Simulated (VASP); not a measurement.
# KSi54 (a cell with a defect): single point with PBE

KSi54 (a cell with a defect):

```
CELL_PARAMETERS angstrom
8.20514 0.00000 8.20514
8.20514 8.20514 0.00000
0.00000 8.20514 8.20514
ATOMIC_POSITIONS crystal
Si 0.24600 0.24601 0.24599
Si 0.25228 0.57250 0.25226
Si 0.25180 0.91269 0.25179
Si 0.57249 0.25228 0.25226
Si 0.58289 0.58289 0.25021
Si 0.58228 0.91613 0.25061
Si 0.91268 0.25181 0.25179
Si 0.91612 0.58229 0.25061
Si 0.90831 0.90832 0.27764
Si 0.25228 0.25228 0.57248
Si 0.25023 0.58289 0.58287
Si 0.25062 0.91613 0.58227
Si 0.58289 0.25023 0.58287
Si 0.58280 0.58280 0.58278
Si 0.58186 0.91726 0.58185
Si 0.91612 0.25063 0.58227
Si 0.91726 0.58187 0.58185
Si 0.91792 0.91793 0.58672
Si 0.25181 0.25181 0.91267
Si 0.25062 0.58229 0.91611
Si 0.27766 0.90832 0.90830
Si 0.58228 0.25063 0.91611
Si 0.58186 0.58187 0.91724
Si 0.58673 0.91793 0.91791
Si 0.90831 0.27767 0.90830
Si 0.91792 0.58674 0.91791
Si 0.91609 0.91610 0.91608
Si 0.16267 0.16268 0.16266
Si 0.16573 0.49584 0.16572
Si 0.17616 0.81764 0.17615
Si 0.49583 0.16574 0.16572
Si 0.49994 0.49995 0.16659
Si 0.50074 0.83211 0.16722
Si 0.81763 0.17617 0.17615
Si 0.83210 0.50075 0.16722
Si 0.83056 0.83057 0.17481
Si 0.16573 0.16574 0.49582
Si 0.16660 0.49995 0.49993
Si 0.16723 0.83211 0.50073
Si 0.49994 0.16661 0.49993
Si 0.49962 0.49963 0.49961
Si 0.49972 0.83207 0.49971
Si 0.83210 0.16724 0.50073
Si 0.83206 0.49973 0.49971
Si 0.82816 0.82817 0.51838
Si 0.17616 0.17617 0.81762
Si 0.16723 0.50075 0.83209
Si 0.17483 0.83057 0.83055
Si 0.50074 0.16724 0.83209
Si 0.49972 0.49973 0.83205
Si 0.51840 0.82817 0.82815
Si 0.83056 0.17483 0.83055
Si 0.82816 0.51841 0.82815
Si 0.83483 0.83484 0.83482
K 0.00902 0.00903 0.00900
```

```yaml
Program: VASP 6.6.1
Task: single point
Functional: PBE
Potentials_or_basis: VASP PAW PBE potentials, release 64 (Si, K_sv)
Cutoff: 520 eV
k_mesh: 2 × 2 × 2
Occupations: gaussian, width 0.02 eV
Spin: no spin polarisation
Dipole_correction: no
Charge: 1
Further_INCAR_settings: LREAL = Auto; ALGO = Normal; EDIFF = 1e-06; NBANDS = 146; NELECT = 224.0
```

| Item | Value |
| --- | --- |
| Largest force | 0.790 eV/Å |

Forces in eV/Å, atoms in the order of the input:
```
Si   0.051  0.051  0.051
Si   0.070  0.070 -0.053
Si   0.042  0.042  0.023
Si   0.070 -0.053  0.070
Si  -0.007 -0.003 -0.003
Si  -0.004  0.012  0.009
Si   0.042  0.023  0.042
Si  -0.004  0.009  0.012
Si   0.094  0.022  0.022
Si  -0.053  0.070  0.070
Si  -0.003 -0.007 -0.003
Si   0.012 -0.004  0.009
Si  -0.003 -0.003 -0.007
Si   0.002  0.002  0.002
Si   0.011  0.011  0.004
Si   0.012  0.009 -0.004
Si   0.011  0.004  0.011
Si   0.011 -0.018 -0.018
Si   0.023  0.042  0.042
Si   0.009 -0.004  0.012
Si   0.022  0.094  0.022
Si   0.009  0.012 -0.004
Si   0.004  0.011  0.011
Si  -0.018  0.011 -0.018
Si   0.022  0.022  0.094
Si  -0.018 -0.018  0.011
Si  -0.149 -0.149 -0.149
Si   0.048  0.048  0.048
Si   0.032  0.032  0.009
Si   0.114  0.114 -0.057
Si   0.032  0.009  0.032
Si  -0.011  0.003  0.003
Si   0.010  0.003  0.019
Si   0.114 -0.057  0.114
Si   0.010  0.019  0.003
Si  -0.071 -0.013 -0.013
Si   0.009  0.032  0.032
Si   0.003 -0.011  0.003
Si   0.003  0.010  0.019
Si   0.003  0.003 -0.011
Si   0.002  0.002  0.002
Si   0.007  0.007  0.003
Si   0.003  0.019  0.010
Si   0.007  0.003  0.007
Si   0.032 -0.021 -0.021
Si  -0.057  0.114  0.114
Si   0.019  0.010  0.003
Si  -0.013 -0.071 -0.013
Si   0.019  0.003  0.010
Si   0.003  0.007  0.007
Si  -0.021  0.032 -0.021
Si  -0.013 -0.013 -0.071
Si  -0.021 -0.021  0.032
Si  -0.067 -0.067 -0.067
K   -0.456 -0.456 -0.456
```

Levels at points of the mesh, in eV from the Fermi level:
```csv
k point,band 109,band 110,band 111,band 112,band 113,band 114,band 115,band 116
"(0.00, 0.00, 0.00)",-0.97,-0.14,-0.11,-0.11,0.53,0.53,0.57,0.58
"(0.50, 0.00, 0.00)",-0.60,-0.58,-0.53,-0.48,0.88,0.90,0.92,0.97
"(0.50, 0.50, 0.50)",-0.58,-0.58,-0.52,-0.52,0.82,0.82,0.89,1.00
"(0.50, 0.50, 0.00)",-0.71,-0.70,-0.67,-0.64,0.56,0.68,1.51,1.57
```

It took 2.5 min on 1 × NVIDIA H100 80GB with 1 thread of AMD EPYC 7R13 Processor (Zen 3), with other jobs on the host, peak memory 2.1 GiB.

Caveat: the cell carries a net charge on a neutralising background, which shifts energy and pressure; the cell is charged against a uniform background, so pressure and absolute levels hang on convention.
